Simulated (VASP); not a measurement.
Crystal: SnO.

```
Sn O
1.0
     3.13193    0.00000    0.00000
     0.00000    3.13193    0.00000
     0.00000    0.00000    3.13193
Sn O
1 1
Direct
  0.00000 0.00000 0.00000
  0.50000 0.50000 0.50000
```

| Property | Result |
| --- | --- |
| Program | VASP 6.6.1 |
| Task | relaxation of cell and atoms |
| Functional | PBEsol-based global hybrid with 25 % exact exchange |
| Potentials or basis | VASP PAW PBE potentials, release 64 (Sn_d, O) |
| Cutoff | 600 eV |
| k mesh | 5 × 5 × 5 |
| Occupations | fermi-dirac, width 0.05 eV |
| Spin | no spin polarisation |

At the start: pressure -7.3 GPa; volume 15.36 Å³/atom.

Question: How do energy, volume and symmetry change on relaxing?

Answer: Over 3 steps the energy falls by 24.8 meV/atom and the volume is 14.35 Å³/atom (-6.6 %); space group Pm-3m (No. 221, to 0.1 Å) before and after.

The path:
```csv
step,energy change (eV),largest force (eV/Å),pressure (GPa),volume (Å³)
1,0.0000,0.0000,-7.35,30.72
2,-0.0348,0.0000,4.87,27.70
3,-0.0495,0.0000,-0.01,28.70
```

Final structure:
```xyz
2
Lattice="3.0616 0.0000 0.0000 0.0000 3.0616 0.0000 0.0000 0.0000 3.0616" Properties=species:S:1:pos:R:3 pbc="T T T"
Sn    0.0000    0.0000    0.0000
O     1.5308    1.5308    1.5308
```

Caveat: the PAW data sets were made with another functional, which shifts forces and pressure a little.
